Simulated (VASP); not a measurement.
# SnO in VASP: further runs

Runs on SnO. Level: PBE+D3(BJ). Tasks: single point.

Program: VASP 6.6.1. These are calculated values, not measurements. Logs are shortened: lines on timing, memory, paths and dates and some standing lists are left out, and cuts for length are marked.

### Step 1. The cell of the first run

The cell holds a slab with vacuum, 8 atoms: a = 3.936 Å, b = 3.377 Å, c = 22.828 Å, α = 90.00°, β = 90.00°, γ = 90.00°.

### Step 2. Single point, PBE+D3(BJ) (layers slid over each other)

Contents of INCAR:

```
SYSTEM = SnO
  PREC = Accurate
  ENCUT = 520
  EDIFF = 1E-6
  ISMEAR = 0
  SIGMA = 0.05
  LREAL = .False.
  LASPH = .True.
  NELM = 120
  ALGO = Normal
  ISIF = 2
  LWAVE = .False.
  LCHARG = .False.
  LDIPOL = .True.
  IDIPOL = 3
  DIPOL = 0.5 0.5 0.406
  GGA = PE
  IVDW = 12
  NBANDS = 50
  GGA_COMPAT = .False.
  NELMDL = -8
```

Contents of KPOINTS:

```
Automatic mesh
0
Gamma
  7 8 1
  0 0 0
```

Contents of POSCAR:

```
SnO
1.0
    3.9360153037      0.0000000000      0.0000000000
    0.0000000000      3.3769161502      0.0000000000
    0.0000000000      0.0000000000     22.8281202760
Sn O
4 4
Direct
    0.1287945438      0.2500000000      0.3138261079
    0.6287945438      0.7500000000      0.1971252975
    1.2954612105      1.2500000000      0.6145105294
    0.7954612105      0.7500000000      0.4978097189
    0.4312054562      0.7500000000      0.2846484767
   -0.0687945438      0.2500000000      0.2263029287
    0.9930502981      0.7500000000      0.5853328981
    1.4930502981      1.2500000000      0.5269873502
```

Potentials or basis: VASP PAW PBE potentials, release 64 (Sn_d, O).

Started as:

```console
$ cat potpaw_PBE.64/Sn_d/POTCAR potpaw_PBE.64/O/POTCAR > POTCAR
$ mpirun -np 1 vasp_std > vasp.out
```

OUTCAR:

```text
SYSTEM = SnO
   PREC = Accurate
   ENCUT = 520
   EDIFF = 1E-6
   ISMEAR = 0
   LREAL = .False.
   LASPH = .True.
   NELM = 120
   ISIF = 2
   GGA = PE
   IVDW = 12
   NELMDL = -8
 IVDW          = 12

 ion  position               nearest neighbor table
   1  0.129  0.250  0.314-   6 2.14   5 2.17   5 2.17   2 3.72   2 3.72   2 3.72   2 3.72
   2  0.629  0.750  0.197-   5 2.14   6 2.17   6 2.17   1 3.72   1 3.72   1 3.72   1 3.72
   3  0.295  0.250  0.615-   8 2.14   7 2.17   7 2.17   4 3.72   4 3.72   4 3.72   4 3.72
   4  0.795  0.750  0.498-   7 2.14   8 2.17   8 2.17   3 3.72   3 3.72   3 3.72   3 3.72
   5  0.431  0.750  0.285-   2 2.14   1 2.17   1 2.17
   6  0.931  0.250  0.226-   1 2.14   2 2.17   2 2.17
   7  0.993  0.750  0.585-   4 2.14   3 2.17   3 2.17
   8  0.493  0.250  0.527-   3 2.14   4 2.17   4 2.17

  LATTYP: Found a simple orthorhombic cell.
 ALAT       =     3.3769161502
 B/A-ratio  =     1.1655650092
 C/A-ratio  =     6.7600494832

  Lattice vectors:

 A1 = (   0.0000000000,  -3.3769161502,   0.0000000000)
 A2 = (   3.9360153037,   0.0000000000,   0.0000000000)
 A3 = (   0.0000000000,   0.0000000000,  22.8281202760)

Analysis of symmetry for initial positions (statically):
=====================================================================
 Subroutine PRICEL returns:
 Original cell was already a primitive cell.

 Routine SETGRP: Setting up the symmetry group for a
 simple orthorhombic supercell.

 Subroutine GETGRP returns: Found  4 space group operations
 (whereof  1 operations were pure point group operations)
 out of a pool of  8 trial point group operations.

The static configuration has the point symmetry C_1 .
 The point group associated with its full space group is C_2h.

Analysis of symmetry for dynamics (positions and initial velocities):
=====================================================================
 Subroutine PRICEL returns:
 Original cell was already a primitive cell.

 Routine SETGRP: Setting up the symmetry group for a
 simple orthorhombic supercell.

 Subroutine GETGRP returns: Found  4 space group operations
 (whereof  1 operations were pure point group operations)
 out of a pool of  8 trial point group operations.

The dynamic configuration has the point symmetry C_1 .
 The point group associated with its full space group is C_2h.

[... 113 lines left out ...]
   POTIM  = 0.5000    time-step for ionic-motion
   TEBEG  =    0.0;   TEEND  =   0.0 temperature during run
   PSTRESS=    0.0 pullay stress
   NELECT =      80.0000    total number of electrons
   NUPDOWN=      -1.0000    fix difference up-down
   EMIN   =  10.00;   EMAX   =-10.00  energy-range for DOS
   EFERMI =   0.00;   METHOD = LEGACY
   ISMEAR =     0;   SIGMA  =   0.05  broadening in eV -4-tet -1-fermi 0-gaus
   EFERMI_NEDOS =   21; number of points for ismear=-14 and -15
   IALGO  =     38    algorithm
   IMIX   =      4    mixing-type and parameters
     AMIX     =   0.40;   BMIX     =  1.00
     AMIX_MAG =   1.60;   BMIX_MAG =  1.00
  volume/ion in A,a.u.               =      37.93       255.95
  Fermi-wavevector in a.u.,A,eV,Ry     =   1.049758  1.983755 14.993502  1.101991
  Thomas-Fermi vector in A             =   2.184733
   LORBIT       =      0    0 simple, 1 ext, 2 COOP (PROOUT), +10 PAW based schemes
   GGA     = PE    functional components
   LHFCALC =     F    Hartree Fock is set to
   AEXX    =    0.0000 exact exchange contribution
   IVDW    =    12    specifies the selected vdW correction
   LEPSILON=     F    determine dielectric tensor
   LRPA    =     F    only Hartree local field effects (RPA)
 non-spin polarized calculation
 Gauss-broadening in eV      SIGMA  =   0.05
  energy-cutoff  :      520.00
  volume of cell :      303.42
 maximum number of plane-waves:      8223
 NGX is ok and might be reduce to    30
   NGX = 15   NGY = 13   NGZ = 85

 dipolmoment           0.000000      0.000000      0.000018 electrons x Angstroem

 number of electron      80.0000011 magnetization

 dipolmoment           0.000000      0.000000     -0.000003 electrons x Angstroem

 Free energy of the ion-electron system (eV)
  ---------------------------------------------------
  ext. energy  EPLUGINS =         0.00000000
  ---------------------------------------------------
  free energy    TOTEN  =       -44.77619171 eV

  energy without entropy =      -44.77619171  energy(sigma->0) =      -44.77619171

 E-fermi :   0.0105     XC(G=0):  -5.6023

 val. band max:       -0.2168621836   @ k =   0.2857   0.3750   0.0000
 cond. band min:       2.1423510684   @ k =   0.4286   0.0000   0.0000
 fundamental gap:      2.3592132520
 Fermi energy:         0.0105460836

 k-point     1 :       0.0000    0.0000    0.0000
  band No.  band energies     occupation
      1     -20.8240      2.00000
      2     -20.8239      2.00000
      3     -20.5162      2.00000
      4     -20.5162      2.00000
      5     -20.4523      2.00000
      6     -20.4522      2.00000
[... 1049 lines left out ...]
     49       6.8014      0.00000
     50       6.8034      0.00000

------------------------ aborting loop because EDIFF is reached ----------------------------------------

 vacuum level on the upper side and lower side of the slab       (xc-potential included)        -0.191        -0.191

 Edisp (eV)   -1.31837

 E8    (eV) :    -0.5857

  FORCE on cell =-STRESS in cart. coord.  units (eV):
  Direction    XX          YY          ZZ          XY          YZ          ZX
  --------------------------------------------------------------------------------------
  -------------------------------------------------------------------------------------
  Total       0.04154     0.16179    -0.18365     0.00000     0.00000    -0.03094
  in kB       0.21936     0.85430    -0.96975     0.00000     0.00000    -0.16339
  external pressure =        0.03 kB  Pullay stress =        0.00 kB

 VOLUME and BASIS-vectors are now :
 -----------------------------------------------------------------------------
  energy-cutoff  :      520.00
  volume of cell :      303.42
      direct lattice vectors                 reciprocal lattice vectors
     3.936015304  0.000000000  0.000000000     0.254064053  0.000000000  0.000000000
     0.000000000  3.376916150  0.000000000     0.000000000  0.296128170  0.000000000
     0.000000000  0.000000000 22.828120276     0.000000000  0.000000000  0.043805622

 POSITION                                       TOTAL-FORCE (eV/Angst)
 -----------------------------------------------------------------------------------
      0.50694      0.84423      7.16406        -0.023794     -0.000000      0.159485
      2.47494      2.53269      4.50000        -0.029391      0.000000     -0.070241
      1.16294      0.84423     14.02812         0.029391      0.000000      0.070241
      3.13095      2.53269     11.36406         0.023794      0.000000     -0.159485
      1.69723      2.53269      6.49799         0.036867      0.000000      0.014676
      3.66524      0.84423      5.16607         0.025370      0.000000     -0.007017
      3.90866      2.53269     13.36205        -0.025370      0.000000      0.007017
      1.94065      0.84423     12.03013        -0.036867      0.000000     -0.014676
 -----------------------------------------------------------------------------------
    total drift:                                0.000300      0.000000     -0.000044

  FREE ENERGIE OF THE ION-ELECTRON SYSTEM (eV)
  ---------------------------------------------------
  free  energy   TOTEN  =       -46.0945666743 eV

  energy  without entropy=      -46.0945666743  energy(sigma->0) =      -46.09456667

 vacuum level on the upper side and lower side of the slab         4.986         4.986
```

It took 12 min on 1 thread of Oxide Virtual Turin-like, shared host; peak memory 0.5 GiB.

What came out:

- Free energy: -46.0946 eV
- Largest force: 0.161 eV/Å
- Band gap on the k mesh: 2.36 eV (least direct gap 2.76 eV)
- Dispersion energy per atom: -0.165 eV

Forces in eV/Å, atoms in the order of the input:
```
Sn  -0.024  0.000  0.159
Sn  -0.029  0.000 -0.070
Sn   0.029  0.000  0.070
Sn   0.024  0.000 -0.159
O    0.037  0.000  0.015
O    0.025  0.000 -0.007
O   -0.025  0.000  0.007
O   -0.037  0.000 -0.015
```

Caveat: the cell differs from its parent crystal (layers slid over each other); spin-orbit coupling is left out, which moves the levels of the heavy elements.

### Step 3. Single point, PBE+D3(BJ) (layers slid over each other)

Contents of INCAR:

```
PREC     = Accurate       # precision mode
ENCUT    = 520            # plane-wave cutoff, eV
EDIFF    = 1E-6           # SCF threshold, eV
ISMEAR   = 0              # smearing method
SIGMA    = 0.05           # smearing width, eV
LREAL    = False          # projectors in reciprocal space
LASPH    = True           # aspherical terms in the spheres
NELM     = 120            # most SCF steps
ALGO     = Normal         # electronic algorithm
ISIF     = 2              # what is computed and relaxed
LWAVE    = False          # write WAVECAR
LCHARG   = False          # write CHGCAR
LDIPOL   = True         
IDIPOL   = 3            
DIPOL    = 0.5 0.5 0.406
GGA      = PE             # functional
IVDW     = 12             # dispersion correction
NBANDS   = 50             # bands
GGA_COMPAT= False        
NELMDL   = -8
```

Contents of KPOINTS:

```
regular mesh
0
Gamma
  7 8 1
```

Contents of POSCAR:

```
SnO
1.0
    3.9360153037      0.0000000000      0.0000000000
    0.0000000000      3.3769161502      0.0000000000
    0.0000000000      0.0000000000     22.8281202760
Sn O
4 4
Direct
    0.1287945438      0.2500000000      0.3138261079
    0.6287945438      0.7500000000      0.1971252975
    0.7954612105      1.2500000000      0.6145105294
    0.2954612105      0.7500000000      0.4978097189
    0.4312054562      0.7500000000      0.2846484767
   -0.0687945438      0.2500000000      0.2263029287
    0.4930502981      0.7500000000      0.5853328981
    0.9930502981      1.2500000000      0.5269873502
```

Potentials or basis: VASP PAW PBE potentials, release 64 (Sn_d, O).

Started as:

```console
$ cat potpaw_PBE.64/Sn_d/POTCAR potpaw_PBE.64/O/POTCAR > POTCAR
$ mpirun -np 1 vasp_std > vasp.out
```

OUTCAR:

```text
PREC = Accurate
   ENCUT = 520
   EDIFF = 1E-6
   ISMEAR = 0
   LREAL = False
   LASPH = True
   NELM = 120
   ISIF = 2
   GGA = PE
   IVDW = 12
   NELMDL = -8
 IVDW          = 12

 ion  position               nearest neighbor table
   1  0.129  0.250  0.314-   6 2.14   5 2.17   5 2.17   2 3.72   2 3.72   2 3.72   2 3.72
   2  0.629  0.750  0.197-   5 2.14   6 2.17   6 2.17   1 3.72   1 3.72   1 3.72   1 3.72
   3  0.795  0.250  0.615-   8 2.14   7 2.17   7 2.17   4 3.72   4 3.72   4 3.72   4 3.72
   4  0.295  0.750  0.498-   7 2.14   8 2.17   8 2.17   3 3.72   3 3.72   3 3.72   3 3.72
   5  0.431  0.750  0.285-   2 2.14   1 2.17   1 2.17
   6  0.931  0.250  0.226-   1 2.14   2 2.17   2 2.17
   7  0.493  0.750  0.585-   4 2.14   3 2.17   3 2.17
   8  0.993  0.250  0.527-   3 2.14   4 2.17   4 2.17

  LATTYP: Found a simple orthorhombic cell.
 ALAT       =     3.3769161502
 B/A-ratio  =     1.1655650092
 C/A-ratio  =     6.7600494832

  Lattice vectors:

 A1 = (   0.0000000000,  -3.3769161502,   0.0000000000)
 A2 = (   3.9360153037,   0.0000000000,   0.0000000000)
 A3 = (   0.0000000000,   0.0000000000,  22.8281202760)

Analysis of symmetry for initial positions (statically):
=====================================================================
 Subroutine PRICEL returns:
 Original cell was already a primitive cell.

 Routine SETGRP: Setting up the symmetry group for a
 simple orthorhombic supercell.

 Subroutine GETGRP returns: Found  4 space group operations
 (whereof  1 operations were pure point group operations)
 out of a pool of  8 trial point group operations.

The static configuration has the point symmetry C_1 .
 The point group associated with its full space group is C_2h.

Analysis of symmetry for dynamics (positions and initial velocities):
=====================================================================
 Subroutine PRICEL returns:
 Original cell was already a primitive cell.

 Routine SETGRP: Setting up the symmetry group for a
 simple orthorhombic supercell.

[... 145 lines left out ...]
  energy-cutoff  :      520.00
  volume of cell :      303.42
 maximum number of plane-waves:      8223
 NGX is ok and might be reduce to    30
   NGX = 15   NGY = 13   NGZ = 85

 dipolmoment           0.000000      0.000000      0.000020 electrons x Angstroem

 number of electron      80.0000011 magnetization

 dipolmoment           0.000000      0.000000     -0.000003 electrons x Angstroem

 Free energy of the ion-electron system (eV)
  ---------------------------------------------------
  ext. energy  EPLUGINS =         0.00000000
  ---------------------------------------------------
  free energy    TOTEN  =       -44.78338742 eV

  energy without entropy =      -44.78338742  energy(sigma->0) =      -44.78338742

 E-fermi :   0.0116     XC(G=0):  -5.6011

 val. band max:       -0.2178781602   @ k =   0.2857   0.3750   0.0000
 cond. band min:       2.1251003177   @ k =   0.4286   0.0000   0.0000
 fundamental gap:      2.3429784779
 Fermi energy:         0.0116208390

 k-point     1 :       0.0000    0.0000    0.0000
  band No.  band energies     occupation
      1     -20.8283      2.00000
      2     -20.8281      2.00000
      3     -20.5207      2.00000
      4     -20.5205      2.00000
      5     -20.4567      2.00000
      6     -20.4562      2.00000
[... 1049 lines left out ...]
     49       6.6956      0.00000
     50       6.6957      0.00000

------------------------ aborting loop because EDIFF is reached ----------------------------------------

 vacuum level on the upper side and lower side of the slab       (xc-potential included)        -0.196        -0.196

 Edisp (eV)   -1.31757

 E8    (eV) :    -0.5851

  FORCE on cell =-STRESS in cart. coord.  units (eV):
  Direction    XX          YY          ZZ          XY          YZ          ZX
  --------------------------------------------------------------------------------------
  -------------------------------------------------------------------------------------
  Total       0.02051     0.02065    -0.19331     0.00000     0.00000     0.05750
  in kB       0.10833     0.10906    -1.02074     0.00000     0.00000     0.30361
  external pressure =       -0.27 kB  Pullay stress =        0.00 kB

 VOLUME and BASIS-vectors are now :
 -----------------------------------------------------------------------------
  energy-cutoff  :      520.00
  volume of cell :      303.42
      direct lattice vectors                 reciprocal lattice vectors
     3.936015304  0.000000000  0.000000000     0.254064053  0.000000000  0.000000000
     0.000000000  3.376916150  0.000000000     0.000000000  0.296128170  0.000000000
     0.000000000  0.000000000 22.828120276     0.000000000  0.000000000  0.043805622

 POSITION                                       TOTAL-FORCE (eV/Angst)
 -----------------------------------------------------------------------------------
      0.50694      0.84423      7.16406        -0.027919      0.000000      0.170825
      2.47494      2.53269      4.50000        -0.029868     -0.000000     -0.068898
      3.13095      0.84423     14.02812         0.029868      0.000000      0.068898
      1.16294      2.53269     11.36406         0.027919      0.000000     -0.170825
      1.69723      2.53269      6.49799         0.024016      0.000000      0.013532
      3.66524      0.84423      5.16607         0.025914      0.000000     -0.012236
      1.94065      2.53269     13.36205        -0.025914      0.000000      0.012236
      3.90866      0.84423     12.03013        -0.024016      0.000000     -0.013532
 -----------------------------------------------------------------------------------
    total drift:                                0.000300      0.000000     -0.000048

  FREE ENERGIE OF THE ION-ELECTRON SYSTEM (eV)
  ---------------------------------------------------
  free  energy   TOTEN  =       -46.1009621750 eV

  energy  without entropy=      -46.1009621750  energy(sigma->0) =      -46.10096217

 vacuum level on the upper side and lower side of the slab         4.979         4.978
```

OSZICAR:

```text
N       E                     dE             d eps       ncg     rms          rms(c)
DAV:   1     0.962345232221E+03    0.96235E+03   -0.38199E+04  2146   0.184E+03
DAV:   2     0.138713180045E+03   -0.82363E+03   -0.79338E+03  2224   0.518E+02
DAV:   3    -0.385767194652E+02   -0.17729E+03   -0.17170E+03  2428   0.223E+02
[... 18 lines left out ...]
DAV:  22    -0.447833490293E+02   -0.49416E-04   -0.21971E-06  1746   0.833E-03    0.263E-03
DAV:  23    -0.447833710369E+02   -0.22008E-04   -0.11430E-06  1516   0.927E-03    0.262E-03
DAV:  24    -0.447833845243E+02   -0.13487E-04   -0.62634E-07  1482   0.571E-03    0.133E-03
DAV:  25    -0.447833868546E+02   -0.23303E-05   -0.15934E-07  1450   0.251E-03    0.105E-03
DAV:  26    -0.447833874186E+02   -0.56402E-06   -0.77333E-08  1410   0.285E-03
   1 F= -.46100962E+02 E0= -.46100962E+02  d E =-.142754E-11
```

Wall time 12 min (1 thread of Oxide Virtual Turin-like, shared host); peak memory 0.5 GiB.

Results:

```yaml
Free_energy: -46.1010 eV
Largest_force: 0.173 eV/Å
Band_gap_on_the_k_mesh: 2.34 eV (least direct gap 2.75 eV)
Dispersion_energy_per_atom: -0.165 eV
```

Forces in eV/Å, atoms in the order of the input:
```
Sn  -0.028  0.000  0.171
Sn  -0.030  0.000 -0.069
Sn   0.030  0.000  0.069
Sn   0.028  0.000 -0.171
O    0.024  0.000  0.014
O    0.026  0.000 -0.012
O   -0.026  0.000  0.012
O   -0.024  0.000 -0.014
```

Caveat: the cell differs from its parent crystal (layers slid over each other); spin-orbit coupling is left out, which moves the levels of the heavy elements.
